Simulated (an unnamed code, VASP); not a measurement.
## EuS in VASP and in the unnamed code

```
CELL_PARAMETERS angstrom
0.00000 2.89699 2.89699
2.89699 0.00000 2.89699
2.89699 2.89699 0.00000
ATOMIC_POSITIONS crystal
Eu 0.00000 0.00000 0.00000
S 0.50000 0.50000 0.50000
```

Alike in both runs: task single point; functional r2SCAN; k mesh 10 × 10 × 10; occupations gaussian, width 0.05 eV; collinear spin.

|  | VASP | unnamed code |
| --- | --- | --- |
| version | VASP 6.6.1 | unnamed code |
| potentials or method | VASP PAW PBE potentials, release 64 (Eu, S) | scalar-relativistic, plane waves, PAW |
| plane-wave cutoff (eV) | 800 | 500 |
| valence electrons in the cell | 23 | 23 |

```tsv
	VASP	unnamed code	unnamed code less VASP
gap on the k mesh at the Fermi level (eV)	none	none	-
pressure (GPa)	2.0	2.4	+0.41
net moment per atom (μB)	3.49	3.49	+0.002
size of the moment on the site where the two differ most (μB)	6.51	6.77	+0.255
```

VASP's potentials were made for PBE, not for r2SCAN. Site moments also hang on the region over which each program counts them. A gap of «none» marks a metal or a gap that the smearing closes. The unnamed code's warnings: given moment on shells, stability check not made.

Spin-orbit coupling is off throughout.

How long it took:

|  | VASP | unnamed code |
| --- | --- | --- |
| wall time | not given | 14 s |
| run on | 1 core | 2 threads |
| processor | Intel Xeon Platinum 8488C (Sapphire Rapids) | Intel Xeon at 2.7 GHz |
| launch command | `mpirun -np 1 vasp_std > vasp.out` | `dft run input.yaml --threads 2 --pin off --max-ram 5120MiB --backend cpu --events-out ev --progress --plain --runs-dir out` |

Each time is that of a single run on a host shared with other jobs, which can slow it. A time includes anything else that the run computed. The unnamed code was a development build. These times show the scale of the cost.
